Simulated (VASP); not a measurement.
Here is a VASP 6.6.1 calculation.

The input INCAR:

```
PREC = Accurate ; ENCUT = 520
EDIFF = 1E-6 ; ISMEAR = 0
SIGMA = 0.15 ; LREAL = F
LASPH = T ; NELM = 80
ALGO = Fast ; ISIF = 2
LWAVE = F ; LCHARG = F
GGA = PS ; NBANDS = 18
```

The input KPOINTS:

```
regular mesh
0
Gamma
  24 24 14
```

Contents of POSCAR:

```
Ta
1.0
    3.0883125923      0.0000000000      0.0000000000
   -1.5441562961      2.6745571597      0.0000000000
    0.0000000000      0.0000000000      4.3876483706
Ta
2
Direct
    0.6666666667      0.3333333333      0.7500000000
    0.3333333333      0.6666666667      0.2500000000
```

Potentials or basis: VASP PAW PBE potentials, release 64 (Ta_pv).

The run is started by

```console
$ cat potpaw_PBE.64/Ta_pv/POTCAR > POTCAR
$ mpirun -np 1 vasp_std > vasp.out
```

Q: Estimate the band gap on the k mesh.

A: Zero (bands 11 and 12 overlap by 2.08 eV).

Q: What does it give for the pressure?

A: 1.8 GPa.

Stress tensor (GPa, compression positive):
```
-1.24  0.00  0.00
 0.00 -1.24  0.00
 0.00  0.00  7.74
```

Caveat: the stress differs along the axes, from -1 to 8 GPa; the PAW data sets were made with another functional, which shifts forces and pressure a little; spin-orbit coupling is left out, which moves the levels of the heavy elements.

A run of the PBEsol single point behind this (2 atoms in its input) needed 93 s of wall time on one MPI rank of Intel Xeon 6975P-C (Granite Rapids). The host was shared with other jobs, which can slow a run.
